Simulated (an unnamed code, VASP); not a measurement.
# NiO2: VASP beside the unnamed code

File INCAR:

```
SYSTEM = NiO2
  ALGO = Normal
  EDIFF = 1E-6
  ENCUT = 700
  GGA = PS
  GGA_COMPAT = .FALSE.
  ISIF = 2
  ISMEAR = 0
  LASPH = .TRUE.
  LCHARG = .FALSE.
  LREAL = .FALSE.
  LWAVE = .FALSE.
  NBANDS = 22
  NELM = 120
  PREC = Accurate
  SIGMA = 0.05
```

The input KPOINTS:

```
k-points
0
G
  12 12 6
  0 0 0
```

Contents of POSCAR:

```
NiO2
1.0
    2.7478231521      0.0000000000      0.0000000000
   -1.3739115761      2.3796846548      0.0000000000
    0.0000000000      0.0000000000      5.1043562873
Ni O
1 2
Direct
    0.0000000000      0.0000000000      0.5000000000
    0.6666666667      0.3333333333      0.6373845568
    0.3333333333      0.6666666667      0.3626154432
```

Input for the unnamed code:

```yaml
crystal:
  lattice:
    - [2.7478231521, 0.0, 0.0]
    - [-1.3739115761, 2.3796846548, 0.0]
    - [0.0, 0.0, 5.1043562873]
  atoms:
    - { symbol: Ni, position: [0.0, 0.0, 0.5] }
    - { symbol: O, position: [0.6666666667, 0.3333333333, 0.6373845568] }
    - { symbol: O, position: [0.3333333333, 0.6666666667, 0.3626154432] }
basis:
  ecutwfc: 520.0
kpoints:
  mp_grid: { grid: [12, 12, 6] }
hamiltonian:
  xc: pbesol
scf:
  occupations: { method: gaussian, width: 0.05 }
output:
  forces: true
  stress: true
  eigenvalues: true
```

Alike in both runs: task single point; functional PBEsol; k mesh 12 × 12 × 6; occupations gaussian, width 0.05 eV; no spin polarisation.

```csv
,VASP,unnamed code
version,VASP 6.6.1,unnamed code
potentials or method,"VASP PAW PBE potentials, release 64 (Ni_sv_GW, O)","scalar-relativistic, plane waves, PAW"
plane-wave cutoff (eV),700,520
valence electrons in the cell,30,30
```

VASP gave:

| Quantity | Value |
| --- | --- |
| gap on the k mesh at the Fermi level (eV) | 0.97 |
| least direct gap on the mesh (eV) | 1.59 |
| rms of the force components (eV/Å) | 2.850 |

Problem. Which values does the unnamed code return?

Solution. gap on the k mesh at the Fermi level (eV): 0.98; least direct gap on the mesh (eV): 1.60; rms of the force components (eV/Å): 2.828.

VASP's potentials were made for PBE, not for PBEsol. Atom by atom the forces differ by 0.022 eV/Å (rms over components).

Time and hardware:

- unnamed code: 5.2 s of wall time on 1 thread of an Intel Xeon Platinum 8375C (Ice Lake), started by `dft run input.yaml --threads 1 --pin off --max-ram 2048MiB --backend cpu --events-out ev --progress --plain --runs-dir out`.

Each run was timed once on a host shared with other jobs, which can slow it. A time includes anything else that the run computed. The unnamed code was a development build.
